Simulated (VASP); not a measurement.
# CdHgS2 (P-4m2) in VASP: further runs

CdHgS2 is run at these levels: PBE; tasks: single point, relaxation of cell and atoms, relaxation of shape and atoms at fixed volume.

Everything below comes from runs of VASP 6.6.1. Logs are shortened: lines on timing, memory, paths and dates and some standing lists are left out, and cuts for length are marked.

### 1 The cell of the first run

The structure is tetragonal, space group P-4m2 (No. 115). The conventional cell has a = 4.219 Å, b = 4.219 Å, c = 5.940 Å, α = 90.00°, β = 90.00°, γ = 90.00°. Within 3.4 Å of Cd (site symmetry -4m2) lie 4 S at 2.57 Å. Within 3.4 Å of Hg (site symmetry -4m2) lie 4 S at 2.59 Å. Within 3.4 Å of S (site symmetry 2mm) lie 2 Cd at 2.57 Å and 2 Hg at 2.59 Å. Within 3.4 Å of S (site symmetry 2mm) lie 2 Cd at 2.57 Å and 2 Hg at 2.59 Å.

### 2 Single point, PBE

The input, INCAR:

```
PREC     = Accurate       # precision mode
ENCUT    = 520            # plane-wave cutoff, eV
EDIFF    = 1E-6           # SCF threshold, eV
ISMEAR   = 0              # smearing method
SIGMA    = 0.2            # smearing width, eV
LREAL    = F              # projectors in reciprocal space
LASPH    = T              # aspherical terms in the spheres
NELM     = 60             # most SCF steps
ALGO     = Normal         # electronic algorithm
ISIF     = 2              # what is computed and relaxed
LWAVE    = F              # write WAVECAR
LCHARG   = T              # write CHGCAR
GGA      = PE             # functional
LELF     = T              # ELF
LVHAR    = T            
NBANDS   = 46             # bands
```

The input, KPOINTS:

```
Automatic mesh
0
Gamma
  6 4 4
```

The input, POSCAR:

```
CdHgS2
1.0
    0.0000000000      4.2192778294      0.0000000000
    0.0000000000      0.0000000000      5.9403673178
    8.4385556587      0.0000000000      0.0000000000
Cd Hg S
2 2 4
Direct
    0.0000000000      0.0000000000      0.5000000000
    0.0000000000      0.0000000000      1.0000000000
    0.5000000000      0.5000000000      0.2500000000
    0.5000000000      0.5000000000      0.7500000000
    0.0000000000      0.2465115816      0.2500000000
    0.0000000000      0.2465115816      0.7500000000
    0.5000000000      0.7534884184      0.0000000000
    0.5000000000      0.7534884184      0.5000000000
```

Potentials or basis: VASP PAW PBE potentials, release 64 (Cd, Hg, S).

Command:

```
> cat potpaw_PBE.64/Cd/POTCAR potpaw_PBE.64/Hg/POTCAR potpaw_PBE.64/S/POTCAR > POTCAR
> mpirun -np 1 vasp_std > vasp.out
```

OUTCAR:

```text
PREC = Accurate
   ENCUT = 520
   EDIFF = 1E-6
   ISMEAR = 0
   LREAL = F
   LASPH = T
   NELM = 60
   ISIF = 2
   GGA = PE

 ion  position               nearest neighbor table
   1  0.000  0.000  0.500-   5 2.57   6 2.57   8 2.57   8 2.57
   2  0.000  0.000  0.000-   5 2.57   6 2.57   7 2.57   7 2.57
   3  0.500  0.500  0.250-   7 2.59   8 2.59   5 2.59   5 2.59
   4  0.500  0.500  0.750-   7 2.59   8 2.59   6 2.59   6 2.59
   5  0.000  0.247  0.250-   1 2.57   2 2.57   3 2.59   3 2.59
   6  0.000  0.247  0.750-   1 2.57   2 2.57   4 2.59   4 2.59
   7  0.500  0.753  0.000-   2 2.57   2 2.57   4 2.59   3 2.59
   8  0.500  0.753  0.500-   1 2.57   1 2.57   4 2.59   3 2.59

  LATTYP: Found a simple orthorhombic cell.
 ALAT       =     4.2192778294
 B/A-ratio  =     1.4079109170
 C/A-ratio  =     2.0000000000

  Lattice vectors:

 A1 = (   0.0000000000,   4.2192778294,   0.0000000000)
 A2 = (   0.0000000000,   0.0000000000,   5.9403673178)
 A3 = (   8.4385556587,   0.0000000000,   0.0000000000)

Analysis of symmetry for initial positions (statically):
=====================================================================
 Subroutine PRICEL returns following result:

  LATTYP: Found a simple tetragonal cell.
 ALAT       =     4.2192778294
 C/A-ratio  =     1.4079109170

  Lattice vectors:

 A1 = (   0.0000000000,  -4.2192778294,   0.0000000000)
 A2 = (   4.2192778294,   0.0000000000,   0.0000000000)
 A3 = (   0.0000000000,   0.0000000000,   5.9403673178)

   2 primitive cells build up your supercell.

 Routine SETGRP: Setting up the symmetry group for a
 simple orthorhombic supercell.

 Subroutine GETGRP returns: Found  4 space group operations
 (whereof  4 operations were pure point group operations)
 out of a pool of  8 trial point group operations.

The static configuration has the point symmetry C_2v.

Analysis of symmetry for dynamics (positions and initial velocities):
=====================================================================
 Subroutine PRICEL returns following result:

  LATTYP: Found a simple tetragonal cell.
 ALAT       =     4.2192778294
 C/A-ratio  =     1.4079109170

  Lattice vectors:

 A1 = (   0.0000000000,  -4.2192778294,   0.0000000000)
 A2 = (   4.2192778294,   0.0000000000,   0.0000000000)
 A3 = (   0.0000000000,   0.0000000000,   5.9403673178)

   2 primitive cells build up your supercell.

 Routine SETGRP: Setting up the symmetry group for a
 simple orthorhombic supercell.

 Subroutine GETGRP returns: Found  4 space group operations
 (whereof  4 operations were pure point group operations)
 out of a pool of  8 trial point group operations.

The dynamic configuration has the point symmetry C_2v.

 Subroutine INISYM returns: Found  4 space group operations
 (whereof  4 operations are pure point group operations),
 and found     2 'primitive' translations

----------------------------------------------------------------------------------------

                                     Primitive cell

  volume of cell :     105.7522

  direct lattice vectors                    reciprocal lattice vectors
     0.000000000 -4.219277829  0.000000000     0.000000000 -0.237007384  0.000000000
     4.219277829  0.000000000  0.000000000     0.237007384  0.000000000  0.000000000
     0.000000000  0.000000000  5.940367318     0.000000000  0.000000000  0.168339759

  length of vectors
     4.219277829  4.219277829  5.940367318     0.237007384  0.237007384  0.168339759

  position of ions in fractional coordinates (direct lattice)
     0.000000000  0.000000000  0.000000000
     0.500000000  0.500000000  0.500000000
     0.000000000  0.500000000  0.246511582
     0.500000000  0.000000000  0.753488418

  ion indices of the primitive-cell ions
   primitive index   ion index
                 1           1
                 2           3
                 3           5
                 4           8

----------------------------------------------------------------------------------------

 KPOINTS: Automatic mesh

Automatic generation of k-mesh.
 Grid dimensions read from file:
 generate k-points for:    6    4    4

 Generating k-lattice:

  Cartesian coordinates                     Fractional coordinates (reciprocal lattice)
     0.000000000  0.039501231  0.000000000     0.166666667  0.000000000  0.000000000
     0.000000000  0.000000000  0.042084940     0.000000000  0.250000000  0.000000000
     0.029625923  0.000000000  0.000000000     0.000000000  0.000000000  0.250000000

  Length of vectors
     0.039501231  0.042084940  0.029625923

  Shift w.r.t. Gamma in fractional coordinates (k-lattice)
     0.000000000  0.000000000  0.000000000

 Subroutine IBZKPT returns following result:
 ===========================================

 Found     36 irreducible k-points:

 Following reciprocal coordinates:
            Coordinates               Weight
  0.000000  0.000000  0.000000      1.000000
  0.166667  0.000000  0.000000      2.000000
  0.333333  0.000000  0.000000      2.000000
  0.500000  0.000000  0.000000      1.000000
  0.000000  0.250000  0.000000      2.000000
  0.166667  0.250000  0.000000      4.000000
[... 16 lines left out ...]
  0.333333  0.500000  0.250000      4.000000
  0.500000  0.500000  0.250000      2.000000
 [... further k-points ...]
   k-points           NKPTS =     36   k-points in BZ     NKDIM =     36   number of bands    NBANDS=     46
   number of dos      NEDOS =    301   number of ions     NIONS =      8
   total plane-waves  NPLWV =  98304
   dimension x,y,z NGX =    32 NGY =   48 NGZ =   64
   dimension x,y,z NGXF=    64 NGYF=   96 NGZF=  128
   ions per type =               2   2   4
   NGX,Y,Z   is equivalent  to a cutoff of  12.61, 13.43, 12.61 a.u.
   NGXF,Y,Z  is equivalent  to a cutoff of  25.22, 26.87, 25.22 a.u.
 SYSTEM =  unknown system
   PREC   = accura    normal or accurate (medium, high low for compatibility)
   ISTART =      0    job   : 0-new  1-cont  2-samecut
   ICHARG =      2    charge: 1-file 2-atom 10-const
   ISPIN  =      1    spin polarized calculation?
   LNONCOLLINEAR =      F non collinear calculations
   LSORBIT =      F    spin-orbit coupling
   LASPH  =      T    aspherical Exc in radial PAW
   ENCUT  =  520.0 eV  38.22 Ry    6.18 a.u.   7.85 11.05 15.69*2*pi/ulx,y,z
   NELM   =     60;   NELMIN=  2; NELMDL= -5     # of ELM steps
   EDIFF  = 0.1E-05   stopping-criterion for ELM
   LREAL  =      F    real-space projection
   EDIFFG = 0.1E-04   stopping-criterion for IOM
   NSW    =      0    number of steps for IOM
   IBRION =     -1    ionic relax: 0-MD 1-quasi-New 2-CG
   NFREE  =      0    steps in history (QN), initial steepest desc. (CG)
   ISIF   =      2    stress and relaxation
   ISYM   =      2    0-nonsym 1-usesym 2-fastsym
   POTIM  = 0.5000    time-step for ionic-motion
   TEBEG  =    0.0;   TEEND  =   0.0 temperature during run
   PSTRESS=    0.0 pullay stress
   NELECT =      72.0000    total number of electrons
   NUPDOWN=      -1.0000    fix difference up-down
   EMIN   =  10.00;   EMAX   =-10.00  energy-range for DOS
   EFERMI =   0.00;   METHOD = LEGACY
   ISMEAR =     0;   SIGMA  =   0.20  broadening in eV -4-tet -1-fermi 0-gaus
   EFERMI_NEDOS =   21; number of points for ismear=-14 and -15
   IALGO  =     38    algorithm
   IMIX   =      4    mixing-type and parameters
     AMIX     =   0.40;   BMIX     =  1.00
     AMIX_MAG =   1.60;   BMIX_MAG =  1.00
  volume/ion in A,a.u.               =      26.44       178.41
  Fermi-wavevector in a.u.,A,eV,Ry     =   1.143087  2.160121 17.778013  1.306647
  Thomas-Fermi vector in A             =   2.279783
   LORBIT       =      0    0 simple, 1 ext, 2 COOP (PROOUT), +10 PAW based schemes
   GGA     = PE    functional components
   LHFCALC =     F    Hartree Fock is set to
   AEXX    =    0.0000 exact exchange contribution
   IVDW    =     0    specifies the selected vdW correction
   LEPSILON=     F    determine dielectric tensor
   LRPA    =     F    only Hartree local field effects (RPA)
 non-spin polarized calculation
 Gauss-broadening in eV      SIGMA  =   0.20
  energy-cutoff  :      520.00
  volume of cell :      211.50
 maximum number of plane-waves:      5734
 NGX is ok and might be reduce to    32
   NGX = 15   NGY = 23   NGZ = 31

 number of electron      72.0000024 magnetization

 Free energy of the ion-electron system (eV)
  ---------------------------------------------------
  ext. energy  EPLUGINS =         0.00000000
  ---------------------------------------------------
  free energy    TOTEN  =       -21.37589474 eV

  energy without entropy =      -21.37221505  energy(sigma->0) =      -21.37405489

 E-fermi :   1.3912     XC(G=0):  -8.9466

 val. band max:        1.1982218246   @ k =   0.0000   0.0000   0.0000
 cond. band min:       1.4215767554   @ k =   0.0000   0.0000   0.0000
 fundamental gap:      0.2233549308
 Fermi energy:         1.3911744033

 k-point     1 :       0.0000    0.0000    0.0000
  band No.  band energies     occupation
      1     -11.2496      2.00000
      2     -10.8494      2.00000
      3     -10.8052      2.00000
      4     -10.6856      2.00000
      5      -6.4803      2.00000
      6      -6.4801      2.00000
[... 38 lines left out ...]
     45       7.5207      0.00000
     46       7.5223      0.00000

 k-point     2 :       0.1667    0.0000    0.0000
  band No.  band energies     occupation
      1     -11.1779      2.00000
      2     -10.8095      2.00000
      3     -10.7759      2.00000
      4     -10.6888      2.00000
      5      -6.4728      2.00000
      6      -6.4679      2.00000
[... 38 lines left out ...]
     45       7.6890      0.00000
     46       7.7965      0.00000

 k-point     3 :       0.3333    0.0000    0.0000
  band No.  band energies     occupation
      1     -11.0056      2.00000
      2     -10.7285      2.00000
      3     -10.7208      2.00000
      4     -10.7173      2.00000
      5      -6.4571      2.00000
      6      -6.4190      2.00000
[... 1018 lines left out ...]
     45       7.8040      0.00000
     46       7.8504      0.00000

 k-point    24 :       0.5000    0.5000    0.2500
  band No.  band energies     occupation
      1     -10.8226      2.00000
      2     -10.7853      2.00000
      3     -10.7124      2.00000
      4     -10.7052      2.00000
      5      -6.4497      2.00000
      6      -6.3515      2.00000
[... 38 lines left out ...]
     45       7.9193      0.00000
     46       7.9992      0.00000

 [... further k-points ...]

------------------------ aborting loop because EDIFF is reached ----------------------------------------

  FORCE on cell =-STRESS in cart. coord.  units (eV):
  Direction    XX          YY          ZZ          XY          YZ          ZX
  --------------------------------------------------------------------------------------
  -------------------------------------------------------------------------------------
  Total        0.3225628      0.3386874      0.3479830      0.0000000      0.0000000      0.0000000
  in kB        2.4434604      2.5656071      2.6360223      0.0000000      0.0000000      0.0000000
  external PRESSURE =       2.5483633 kB  Pullay stress =       0.0000000 kB

 VOLUME and BASIS-vectors are now :
 -----------------------------------------------------------------------------
  energy-cutoff  :      520.00
  volume of cell :      211.50
      direct lattice vectors                 reciprocal lattice vectors
     0.000000000  4.219277829  0.000000000     0.000000000  0.237007384  0.000000000
     0.000000000  0.000000000  5.940367318     0.000000000  0.000000000  0.168339759
     8.438555659  0.000000000  0.000000000     0.118503692  0.000000000  0.000000000

 POSITION                                       TOTAL-FORCE (eV/Angst)
 -----------------------------------------------------------------------------------
      4.21928      0.00000      0.00000         0.000000      0.000000      0.000653
      0.00000      0.00000      0.00000         0.000000      0.000000      0.000653
      2.10964      2.10964      2.97018         0.000000     -0.000000      0.001496
      6.32892      2.10964      2.97018         0.000000     -0.000000      0.001496
      2.10964      0.00000      1.46437        -0.000000     -0.000000     -0.009091
      6.32892      0.00000      1.46437        -0.000000     -0.000000     -0.009091
      0.00000      2.10964      4.47600         0.000000     -0.000000      0.006942
      4.21928      2.10964      4.47600         0.000000     -0.000000      0.006942
 -----------------------------------------------------------------------------------
    total drift:                                0.000000      0.000000      0.000002

  FREE ENERGIE OF THE ION-ELECTRON SYSTEM (eV)
  ---------------------------------------------------
  free  energy   TOTEN  =       -21.3758947391 eV

  energy  without entropy=      -21.3722150466  energy(sigma->0) =      -21.37405489
```

It took 4.8 min on 1 thread of AMD EPYC 7R13 (Zen 3), shared host; peak memory 0.47 GiB.

Results:

* Free energy: -21.3759 eV
* Pressure: 0.3 GPa
* Largest force: 0.009 eV/Å
* Band gap on the k mesh: 0.22 eV

Forces on the atoms (eV/Å):
```
Cd   0.000  0.000  0.001
Cd   0.000  0.000  0.001
Hg   0.000  0.000  0.001
Hg   0.000  0.000  0.001
S    0.000  0.000 -0.009
S    0.000  0.000 -0.009
S    0.000  0.000  0.007
S    0.000  0.000  0.007
```

Caveat: spin-orbit coupling is left out, which moves the levels of the heavy elements.

### 3 Relaxation of cell and atoms, PBE

The input, INCAR:

```
PREC     = Accurate       # precision mode
ENCUT    = 630            # plane-wave cutoff, eV
EDIFF    = 1E-7           # SCF threshold, eV
ISMEAR   = 0              # smearing method
SIGMA    = 0.1            # smearing width, eV
LREAL    = F              # projectors in reciprocal space
LASPH    = T              # aspherical terms in the spheres
NELM     = 120            # most SCF steps
ALGO     = Normal         # electronic algorithm
ISIF     = 3              # what is computed and relaxed
LWAVE    = F              # write WAVECAR
LCHARG   = F              # write CHGCAR
GGA      = PE             # functional
IBRION   = 2              # ionic algorithm
NSW      = 90             # ionic steps
EDIFFG   = -0.04          # ionic threshold
GGA_COMPAT= F            
NELMIN   = 4
```

The input, KPOINTS:

```
Automatic mesh
0
Gamma
  4 4 4
```

The input, POSCAR:

```
CdHgS2
1.0
    4.1109427700      0.0000000000      0.0000000000
    0.0000000000      4.1109427700      0.0000000000
    0.0000000000      0.0000000000      5.8137510200
Cd Hg S
1 1 2
Direct
    0.0000000000      0.0000000000      0.0000000000
    0.5000000000      0.5000000000      0.5000000000
    0.5000000000      0.0000000000      0.2500000000
    0.0000000000      0.5000000000      0.7500000000
```

Potentials or basis: VASP PAW PBE potentials, release 64 (Cd_sv_GW, Hg_sv_GW, S).

Command:

```
> cat potpaw_PBE.64/Cd_sv_GW/POTCAR potpaw_PBE.64/Hg_sv_GW/POTCAR potpaw_PBE.64/S/POTCAR > POTCAR
> mpirun -np 1 vasp_std > vasp.out
```

It took 12 min on 1 thread of AMD EPYC, shared host; peak memory 0.3 GiB.

Results (log left out):

```yaml
Free_energy: -10.7619 eV
Relaxed_volume: 26.41 Å³/atom
Relaxed_cell: a = 4.218 Å, b = 4.218 Å, c = 5.936 Å, α = 90.00°, β = 90.00°, γ = 90.00°
Space_group_after_relaxing_to_0.1_Å: P-4m2 (No. 115)
Energy_gained_by_relaxing: 25.3 meV/atom
Ionic_steps: 6
Pressure_after_relaxing: -0.1 GPa
Largest_force_after_relaxing: 0.006 eV/Å
Band_gap_on_the_k_mesh: 0.22 eV
```

Forces on the atoms (eV/Å):
```
Cd   0.000  0.000  0.000
Hg   0.000  0.000  0.000
S    0.000  0.000  0.006
S    0.000  0.000 -0.006
```

Stress tensor (GPa, compression positive):
```
-0.03  0.00  0.00
 0.00 -0.03  0.00
 0.00  0.00 -0.13
```

The path:
| step | energy change (eV) | largest force (eV/Å) | pressure (GPa) | volume (Å³) |
| --- | --- | --- | --- | --- |
| 1 | 0.0000 | 0.2227 | 4.54 | 98.25 |
| 2 | -0.0866 | 0.0906 | -1.41 | 108.50 |
| 3 | -0.0994 | 0.1191 | -0.03 | 105.59 |
| 4 | -0.0994 | 0.1175 | -0.11 | 105.74 |
| 5 | -0.1005 | 0.0719 | -0.09 | 105.70 |
| 6 | -0.1013 | 0.0061 | -0.06 | 105.63 |

Final structure:
```
CELL_PARAMETERS angstrom
4.21823 0.00000 0.00000
0.00000 4.21823 0.00000
0.00000 0.00000 5.93622
ATOMIC_POSITIONS crystal
Cd 0.00000 0.00000 0.00000
Hg 0.50000 0.50000 0.50000
S 0.50000 0.00000 0.24607
S 0.00000 0.50000 0.75393
```

Levels at points of the mesh, in eV from the valence-band top:
```tsv
k point	band 23	band 24	band 25	band 26	band 27	band 28	band 29	band 30
(0.00, 0.00, 0.00)	-1.93	-0.02	0.00	0.00	0.22	3.60	3.72	6.32
(0.50, 0.00, 0.00)	-2.05	-1.91	-0.93	-0.67	2.93	3.83	5.91	6.10
(0.50, 0.50, 0.00)	-1.97	-1.89	-1.89	-1.81	3.10	3.60	3.60	4.33
(0.00, 0.00, 0.50)	-1.22	-1.22	-0.85	-0.85	2.58	3.17	4.34	4.66
(0.50, 0.00, 0.50)	-0.94	-0.84	-0.71	-0.64	1.75	2.72	6.79	6.82
(0.50, 0.50, 0.50)	-2.27	-2.27	-2.14	-1.98	3.87	4.97	5.41	5.41
```

Caveat: spin-orbit coupling is left out, which moves the levels of the heavy elements.

[end of part 1 of 2]
